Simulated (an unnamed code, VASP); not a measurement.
# MgCu14 in VASP and in the unnamed code

```
CELL_PARAMETERS angstrom
3.84886 2.22214 0.00000
-3.84886 2.22214 0.00000
0.00000 0.00000 20.38026
ATOMIC_POSITIONS crystal
Cu 0.99954 0.00000 0.29402
Cu 0.33333 0.66621 0.29402
Cu 0.66712 0.33379 0.29402
Cu 0.33333 0.00000 0.39561
Cu 0.66667 0.66667 0.39566
Cu 0.00000 0.33333 0.39566
Cu 0.66609 0.00000 0.49815
Cu 0.00058 0.66725 0.49815
Cu 0.33333 0.33275 0.49815
Cu 0.00301 0.00000 0.60088
Cu 0.33333 0.66968 0.60088
Cu 0.66365 0.33032 0.60088
Cu 0.66667 0.66667 0.70050
Cu 0.00000 0.33333 0.70050
Mg 0.33333 0.00000 0.73291
```

Alike in both runs: functional PBE; k mesh 9 × 9 × 1; occupations methfessel-paxton of order 1, width 0.1 eV; no spin polarisation.

The unnamed code relaxed the structure, and its values are those at the end. VASP's run is a single point on that final structure, the one shown.

|  | VASP | unnamed code |
| --- | --- | --- |
| version | VASP 6.6.1 | unnamed code |
| potentials or method | VASP PAW PBE potentials, release 64 (Cu, Mg) | scalar-relativistic, plane waves, PAW |
| plane-wave cutoff (eV) | 520 | 600 |
| valence electrons in the cell | 156 | 276 |

```tsv
	VASP	unnamed code	unnamed code less VASP
gap on the k mesh at the Fermi level (eV)	none	none	-
rms of the force components (eV/Å)	0.009	0.001	-0.0082
```

A gap of «none» marks a metal or a gap that the smearing closes. VASP's potentials hold 156 valence electrons a cell and the unnamed code's 276, so a difference there can come from the potentials and not from the codes. The unnamed code's warnings: vacuum density over bound, xc potential rough in thin density.

Run times:

- unnamed code: 126 s of wall time on 4 threads of an Intel Xeon Platinum 8259CL (Skylake/Cascade Lake), started by `dft run input.yaml --threads 4 --pin off --max-ram 10240MiB --backend cpu --events-out ev --progress --plain --runs-dir out`.

Each time is that of a single run on a shared host, so it is rough. The unnamed code's time covers its whole relaxation, of 4 steps. The unnamed code was a development build.
